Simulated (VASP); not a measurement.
# Al16PH3 in VASP: further runs

Runs on Al16PH3. Level: LDA. Tasks: single point.

Program: VASP 6.6.1. These are calculated values, not measurements. Logs are shortened: lines on timing, memory, paths and dates and some standing lists are left out, and cuts for length are marked.

## 1. The cell of the first run

The cell holds a slab with vacuum, 20 atoms: a = 5.728 Å, b = 5.728 Å, c = 17.075 Å, α = 90.00°, β = 90.00°, γ = 90.00°.

## 2. Single point, LDA

INCAR reads:

```
PREC = Accurate
ENCUT = 400
EDIFF = 1E-6
ISMEAR = 0
SIGMA = 0.15
LREAL = False
LASPH = True
NELM = 120
ALGO = Normal
ISIF = 2
LWAVE = False
LCHARG = False
GGA = CA
NBANDS = 44
GGA_COMPAT = False
NELMDL = -8
```

KPOINTS reads:

```
Automatic mesh
0
Gamma
  3 3 1
```

POSCAR reads:

```
Al16PH3
1.0
    5.7275650000      0.0000000000      0.0000000000
    0.0000000000      5.7275650000      0.0000000000
    0.0000000000      0.0000000000     17.0750000000
Al P H
16 1 3
Direct
    0.2500000000      0.2500000000      0.0585651500
    0.7499999900      0.2500000000      0.0585651500
    0.2500000000      0.7499999900      0.0585651500
    0.7499999900      0.7499999900      0.0585651500
    0.0010392868     -0.0023570296      0.1725945320
    0.5005785599     -0.0024621716      0.1724265808
    0.0010571972      0.5019337918      0.1726321804
    0.5006394310      0.5019880662      0.1724577790
    0.2511434601      0.2498090930      0.2889749940
    0.7573734107      0.2498420513      0.2889953873
    0.2465818651      0.7498531108      0.2933564045
    0.7604140062      0.7498555243      0.2930518817
    0.0045752635      0.0166798707      0.4061833752
    0.5053988708      0.0014709707      0.4001616869
    0.0043384528      0.4818728760      0.4060019781
    0.5052408452      0.4981685116      0.4000368661
    0.0042572731      0.7487294274      0.5127015973
    0.0142098351      1.2492655948      0.4699609691
    0.1996814843      0.7469729323      0.5644797073
   -0.1885109850      0.7476556358      0.5655033323
```

Potentials or basis: VASP PAW LDA potentials, release 64 (Al, P, H).

Run with:

```sh
cat potpaw_LDA.64/Al/POTCAR potpaw_LDA.64/P/POTCAR potpaw_LDA.64/H/POTCAR > POTCAR
mpirun -np 1 vasp_std > vasp.out
```

OUTCAR:

```text
PREC = Accurate
   ENCUT = 400
   EDIFF = 1E-6
   ISMEAR = 0
   LREAL = False
   LASPH = True
   NELM = 120
   ISIF = 2
   GGA = CA
   NELMDL = -8

 ion  position               nearest neighbor table
   1  0.250  0.250  0.059-   7 2.81   5 2.81   8 2.82   6 2.82   2 2.86   3 2.86   3 2.86   2 2.86

   2  0.750  0.250  0.059-   8 2.81   6 2.81   7 2.82   5 2.82   1 2.86   4 2.86   1 2.86   4 2.86

   3  0.250  0.750  0.059-   5 2.80   7 2.80   6 2.80   8 2.80   1 2.86   4 2.86   1 2.86   4 2.86
[... 23 lines left out ...]
  15  0.004  0.482  0.406-  18 1.72  17 2.38  13 2.66   9 2.79  10 2.79  11 2.82  12 2.83  16 2.86
                            16 2.87  13 3.06
  16  0.505  0.498  0.400-  12 2.75  11 2.76  10 2.78   9 2.78  14 2.84  15 2.86  15 2.87  14 2.88

  17  0.004  0.749  0.513-  20 1.43  19 1.43  15 2.38  13 2.38
  18  0.014  0.249  0.470-  13 1.72  15 1.72
  19  0.200  0.747  0.564-  17 1.43
  20  0.811  0.748  0.566-  17 1.43

  LATTYP: Found a simple tetragonal cell.
 ALAT       =     5.7275650000
 C/A-ratio  =     2.9811970707

  Lattice vectors:

 A1 = (   5.7275650000,   0.0000000000,   0.0000000000)
 A2 = (   0.0000000000,   5.7275650000,   0.0000000000)
 A3 = (   0.0000000000,   0.0000000000,  17.0750000000)

Analysis of symmetry for initial positions (statically):
=====================================================================
 Subroutine PRICEL returns:
 Original cell was already a primitive cell.

 Routine SETGRP: Setting up the symmetry group for a
 simple tetragonal supercell.

 Subroutine GETGRP returns: Found  1 space group operations
 (whereof  1 operations were pure point group operations)
 out of a pool of 16 trial point group operations.

The static configuration has the point symmetry C_1 .

Analysis of symmetry for dynamics (positions and initial velocities):
=====================================================================
 Subroutine PRICEL returns:
 Original cell was already a primitive cell.

 Routine SETGRP: Setting up the symmetry group for a
 simple tetragonal supercell.

 Subroutine GETGRP returns: Found  1 space group operations
 (whereof  1 operations were pure point group operations)
 out of a pool of 16 trial point group operations.

The dynamic configuration has the point symmetry C_1 .

 Subroutine INISYM returns: Found  1 space group operations
 (whereof  1 operations are pure point group operations),
[... 115 lines left out ...]
   NSW    =      0    number of steps for IOM
   IBRION =     -1    ionic relax: 0-MD 1-quasi-New 2-CG
   NFREE  =      0    steps in history (QN), initial steepest desc. (CG)
   ISIF   =      2    stress and relaxation
   ISYM   =      2    0-nonsym 1-usesym 2-fastsym
   POTIM  = 0.5000    time-step for ionic-motion
   TEBEG  =    0.0;   TEEND  =   0.0 temperature during run
   PSTRESS=    0.0 pullay stress
   NELECT =      56.0000    total number of electrons
   NUPDOWN=      -1.0000    fix difference up-down
   EMIN   =  10.00;   EMAX   =-10.00  energy-range for DOS
   EFERMI =   0.00;   METHOD = LEGACY
   ISMEAR =     0;   SIGMA  =   0.15  broadening in eV -4-tet -1-fermi 0-gaus
   EFERMI_NEDOS =   21; number of points for ismear=-14 and -15
   IALGO  =     38    algorithm
   IMIX   =      4    mixing-type and parameters
     AMIX     =   0.40;   BMIX     =  1.00
     AMIX_MAG =   1.60;   BMIX_MAG =  1.00
  volume/ion in A,a.u.               =      28.01       189.00
  Fermi-wavevector in a.u.,A,eV,Ry     =   0.759808  1.435829  7.854757  0.577308
  Thomas-Fermi vector in A             =   1.858685
   LORBIT       =      0    0 simple, 1 ext, 2 COOP (PROOUT), +10 PAW based schemes
   GGA     = CA    functional components
   LHFCALC =     F    Hartree Fock is set to
   AEXX    =    0.0000 exact exchange contribution
   IVDW    =     0    specifies the selected vdW correction
   LEPSILON=     F    determine dielectric tensor
   LRPA    =     F    only Hartree local field effects (RPA)
 non-spin polarized calculation
 Gauss-broadening in eV      SIGMA  =   0.15
  energy-cutoff  :      400.00
  volume of cell :      560.15
 maximum number of plane-waves:     10251
 NGX is ok and might be reduce to    40

 number of electron      56.0000005 magnetization

 Free energy of the ion-electron system (eV)
  ---------------------------------------------------
  ext. energy  EPLUGINS =         0.00000000
  ---------------------------------------------------
  free energy    TOTEN  =       -79.75125846 eV

  energy without entropy =      -79.66513696  energy(sigma->0) =      -79.70819771

 E-fermi :   1.9564     XC(G=0):  -6.4974

 val. band max:        1.9487434054   @ k =   0.0000   0.0000   0.0000
 cond. band min:       1.9665087121   @ k =   0.0000   0.0000   0.0000
 fundamental gap:      0.0177653067
 Fermi energy:         1.9563879866

 k-point     1 :       0.0000    0.0000    0.0000
  band No.  band energies     occupation
      1     -10.3215      2.00000
      2      -8.7448      2.00000
      3      -7.4711      2.00000
      4      -5.5642      2.00000
      5      -4.5381      2.00000
      6      -4.4461      2.00000
[... 204 lines left out ...]
     39       4.7121      0.00000
     40       4.8900      0.00000
 [bands above 40 left out]

------------------------ aborting loop because EDIFF is reached ----------------------------------------

  FORCE on cell =-STRESS in cart. coord.  units (eV):
  Direction    XX          YY          ZZ          XY          YZ          ZX
  --------------------------------------------------------------------------------------
  -------------------------------------------------------------------------------------
  Total       -9.7651995     -4.9266180     -0.0831991      0.0001104      0.0486773     -0.0616270
  in kB      -27.9312865    -14.0915481     -0.2379733      0.0003159      0.1392310     -0.1762710
  external PRESSURE =     -14.0869360 kB  Pullay stress =       0.0000000 kB

 VOLUME and BASIS-vectors are now :
 -----------------------------------------------------------------------------
  energy-cutoff  :      400.00
  volume of cell :      560.15
      direct lattice vectors                 reciprocal lattice vectors
     5.727565000  0.000000000  0.000000000     0.174594265  0.000000000  0.000000000
     0.000000000  5.727565000  0.000000000     0.000000000  0.174594265  0.000000000
     0.000000000  0.000000000 17.075000000     0.000000000  0.000000000  0.058565154

 POSITION                                       TOTAL-FORCE (eV/Angst)
 -----------------------------------------------------------------------------------
      1.43189      1.43189      1.00000         0.022894     -0.000467      0.042701
      4.29567      1.43189      1.00000        -0.022867     -0.000015      0.040886
      1.43189      4.29567      1.00000        -0.057464     -0.003255     -0.059068
      4.29567      4.29567      1.00000         0.063924     -0.003711     -0.061747
      0.00595      5.71406      2.94705         0.000021     -0.000353      0.015255
      2.86710      5.71346      2.94418         0.001857      0.000391      0.009505
[... 12 lines left out ...]
      1.14369      4.27834      9.63849        -0.015573      0.003736     -0.011990
      4.64786      4.28225      9.65597         0.006429      0.001622     -0.009236
 -----------------------------------------------------------------------------------
    total drift:                                0.000098      0.000185     -0.000217

  FREE ENERGIE OF THE ION-ELECTRON SYSTEM (eV)
  ---------------------------------------------------
  free  energy   TOTEN  =       -79.7512584576 eV

  energy  without entropy=      -79.6651369616  energy(sigma->0) =      -79.70819771
```

Wall time 2.9 min (1 thread of Intel Xeon 8481C, shared host); peak memory 0.36 GiB.

What came out:

```yaml
Free_energy: -79.7513 eV
Largest_force: 0.089 eV/Å
Band_gap_on_the_k_mesh: 0.01 eV (least direct gap 0.12 eV)
```

Forces in eV/Å, atoms in the order of the input:
```
Al   0.023  0.000  0.043
Al  -0.023  0.000  0.041
Al  -0.057 -0.003 -0.059
Al   0.064 -0.004 -0.062
Al   0.000  0.000  0.015
Al   0.002  0.000  0.010
Al   0.000  0.003  0.012
Al   0.001  0.003  0.007
Al  -0.005 -0.004 -0.007
Al   0.002 -0.005 -0.006
Al  -0.002  0.002 -0.010
Al   0.002  0.002 -0.006
Al  -0.003 -0.009 -0.011
Al   0.001  0.000  0.003
Al  -0.002  0.007 -0.006
Al   0.002 -0.001  0.008
P    0.006  0.001  0.037
H   -0.001  0.002  0.013
H   -0.016  0.004 -0.012
H    0.006  0.002 -0.009
```

Caveat: the smearing spreads over this small gap; there is no dipole correction, which matters where the two faces differ.

## 3. Single point, LDA

INCAR reads:

```
SYSTEM = Al16PH3
PREC = Accurate
ENCUT = 400
EDIFF = 1E-6
ISMEAR = 0
SIGMA = 0.15
LREAL = .FALSE.
LASPH = .TRUE.
NELM = 120
ALGO = Normal
ISIF = 2
LWAVE = .FALSE.
LCHARG = .FALSE.
GGA = CA
NBANDS = 44
GGA_COMPAT = .FALSE.
NELMDL = -8
```

KPOINTS reads:

```
regular mesh
0
G
  3 3 1
  0 0 0
```

POSCAR reads:

```
Al16PH3
1.0
    5.7275650000      0.0000000000      0.0000000000
    0.0000000000      5.7275650000      0.0000000000
    0.0000000000      0.0000000000     17.0750000000
Al P H
16 1 3
Direct
    0.2499999564      0.2499999564      0.0585651537
    0.7500000436      0.2499999564      0.0585651537
    0.2499999564      0.7500000436      0.0585651537
    0.7500000436      0.7500000436      0.0585651537
    0.0010393597     -0.0023570226      0.1725945534
    0.5005785181     -0.0024621283      0.1724265886
    0.0010571683      0.5019337188      0.1726321523
    0.5006394515      0.5019880176      0.1724578038
    0.2511433742      0.2498091248      0.2889749927
    0.7573733340      0.2498421231      0.2889953734
    0.2465819244      0.7498530353      0.2933564275
    0.7604140678      0.7498554796      0.2930518887
    0.0045752427      0.0166798631      0.4061833675
    0.5053988912      0.0014709567      0.4001616984
    0.0043384929      0.4818728378      0.4060019912
    0.5052408833      0.4981685935      0.4000368960
    0.0042573066      0.7487293466      0.5127016105
    0.0142098780      1.2492656129      0.4699609956
    0.1996815401      0.7469729283      0.5644797072
   -0.1885109990      0.7476555919      0.5655033089
```

Potentials or basis: VASP PAW LDA potentials, release 64 (Al, P, H).

Run with:

```sh
cat potpaw_LDA.64/Al/POTCAR potpaw_LDA.64/P/POTCAR potpaw_LDA.64/H/POTCAR > POTCAR
mpirun -np 1 vasp_std > vasp.out
```

It took 2.6 min on 1 thread of Intel Xeon 8481C, shared host; peak memory 0.36 GiB.

It converged, with:

- Free energy: -79.7513 eV
- Largest force: 0.089 eV/Å
- Band gap on the k mesh: 0.01 eV (least direct gap 0.12 eV)

Forces in eV/Å, atoms in the order of the input:
```
Al   0.023  0.000  0.043
Al  -0.023  0.000  0.041
Al  -0.057 -0.003 -0.059
Al   0.064 -0.004 -0.062
Al   0.000  0.000  0.015
Al   0.002  0.000  0.010
Al   0.000  0.003  0.012
Al   0.001  0.003  0.007
Al  -0.005 -0.004 -0.007
Al   0.002 -0.005 -0.006
Al  -0.002  0.002 -0.010
Al   0.002  0.002 -0.006
Al  -0.003 -0.009 -0.011
Al   0.001  0.000  0.003
Al  -0.002  0.007 -0.006
Al   0.002 -0.001  0.008
P    0.006  0.001  0.037
H   -0.001  0.002  0.013
H   -0.016  0.004 -0.012
H    0.006  0.002 -0.009
```

Levels at points of the mesh, in eV from the valence-band top:
```csv
k point,band 25,band 26,band 27,band 28,band 29,band 30,band 31,band 32
"(0.00, 0.00, 0.00)",-1.27,-1.22,-1.08,-0.81,0.01,0.03,0.15,0.54
```

Caveat: there is no dipole correction, which matters where the two faces differ.
